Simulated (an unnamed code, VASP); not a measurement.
## Two plane-wave programs on SbAs2

```
CELL_PARAMETERS angstrom
4.41980 0.00000 0.00000
-2.20990 3.82766 0.00000
0.00000 0.00000 9.23971
ATOMIC_POSITIONS crystal
Sb 0.33333 0.66667 0.00000
Sb 0.66667 0.33333 0.00000
As 0.00000 0.00000 0.50000
As 0.00000 0.00000 0.23000
As 0.00000 0.00000 0.77000
As 0.00000 0.00000 0.00000
```

Alike in both runs: task relaxation of cell and atoms; functional PBE; k mesh 6 × 6 × 2; occupations gaussian, width 0.1 eV; no spin polarisation.

```csv
,VASP,unnamed code
version,VASP 6.6.1,unnamed code
potentials or method,"VASP PAW PBE potentials, release 64 (Sb, As), cutoff 600 eV","scalar-relativistic, plane waves, PAW"
valence electrons in the cell,30,90
```

VASP gave:

- gap on the k mesh at the Fermi level, each at its own relaxed structure (eV): none
- relaxed volume (Å³/atom): 40.16
- relaxed cell length with the largest relative difference (Å): 5.390

**Question.** What did the unnamed code give for the same quantities?

**Answer.** gap on the k mesh at the Fermi level, each at its own relaxed structure (eV): none; relaxed volume (Å³/atom): 40.07; relaxed cell length with the largest relative difference (Å): 5.386.

A gap of «none» marks a metal or a gap that the smearing closes. VASP's potentials hold 30 valence electrons a cell and the unnamed code's 90, so a difference there can come from the potentials and not from the codes.

Neither program's run includes spin-orbit coupling. Noted on VASP's run: the volume moved by over 15 %.

Time and hardware:

- unnamed code: 181 s of wall time on 1 thread of an Arm Neoverse N1, started by `dft run input.yaml --threads 1 --pin off --max-ram 2560MiB --backend cpu --events-out ev --progress --plain --runs-dir out`.

Each run was timed once on a host shared with other jobs, which can slow it. The unnamed code's time covers its whole relaxation, of 11 steps. The unnamed code was a development build. These times show the scale of the cost.
